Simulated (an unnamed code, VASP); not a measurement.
**Mo3P5: VASP beside the unnamed code**

```xyz
8
Lattice="4.8079 0.0000 0.0000 0.0000 4.8079 0.0000 0.0000 0.0000 4.8079" Properties=species:S:1:pos:R:3 pbc="T T T"
Mo    2.4040    0.0000    0.0000
Mo    0.0000    2.4040    0.0000
Mo    0.0000    0.0000    2.4040
P     0.0000    2.4040    2.4040
P     2.4040    0.0000    2.4040
P     2.4040    2.4040    0.0000
P     2.4040    2.4040    2.4040
P     0.0000    0.0000    0.0000
```

Alike in both runs: task single point; functional PBE; k mesh 4 × 4 × 4; occupations gaussian, width 0.1 eV; no spin polarisation.

```csv
,VASP,unnamed code
version,VASP 6.6.1,unnamed code
potentials or method,"VASP PAW PBE potentials, release 64 (Mo_sv, P)","scalar-relativistic, plane waves, PAW"
plane-wave cutoff (eV),520,420
valence electrons in the cell,67,67
```

|  | VASP | unnamed code | unnamed code less VASP |
| --- | --- | --- | --- |
| gap on the k mesh at the Fermi level (eV) | none | none | - |
| pressure (GPa) | 17.3 | 17.3 | +0.02 |

A gap of «none» marks a metal or a gap that the smearing closes.

Cost of the runs:

|  | VASP | unnamed code |
| --- | --- | --- |
| wall time | not given | 2.5 s |
| run on | 1 core | 1 thread |
| processor | Intel Xeon Platinum 8175M (Skylake/Cascade Lake) | Arm Neoverse V2 |
| launch command | `mpirun -np 1 vasp_std > vasp.out` | `dft run input.yaml --threads 1 --pin off --max-ram 2048MiB --backend cpu --events-out ev --progress --plain --runs-dir out` |

Each time is that of a single run on a shared host, so it is rough. A run may also have computed things that aren't shown. The unnamed code was a development build.
